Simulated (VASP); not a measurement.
## Be: electric field gradients with PBE

Be:

```
Be
1.0
    -1.24168    1.24168    1.24168
     1.24168   -1.24168    1.24168
     1.24168    1.24168   -1.24168
Be
1
Direct
  0.00000 0.00000 0.00000
```

This isn't the form of Be at room conditions, which is hcp.

```json
{"Program": "VASP 6.6.1", "Task": "electric field gradients", "Functional": "PBE", "Potentials or basis": "VASP PAW PBE potentials, release 64 (Be)", "Cutoff": "520 eV", "k mesh": "20 × 20 × 20", "Occupations": "fermi-dirac, width 0.05 eV", "Spin": "no spin polarisation", "Dipole correction": "no", "Further INCAR settings": "ALGO = Normal; EDIFF = 1e-08; NBANDS = 7"}
```

The pressure is 2.8 GPa and the band gap on the k mesh is zero (bands 1 and 2 overlap by 5.38 eV). The largest electric field gradient by atom is under 0.05 V/Å² on every atom.

Levels at points of the mesh, in eV from the Fermi level:
```
           k point  band 1  band 2  band 3  band 4  band 5
(0.00, 0.00, 0.00)  -12.40   19.79   19.79   19.79   31.25
(0.50, 0.00, 0.00)   -5.32    0.46   12.52   15.77   20.73
(0.50, 0.50, 0.50)    4.06    4.06    4.06    9.94    9.94
```

Wall time 10 s on 1 thread of Intel(R) Xeon(R) Platinum 8259CL CPU @ 2.50GHz (Skylake/Cascade Lake) (shared host), peak memory 0.11 GiB.
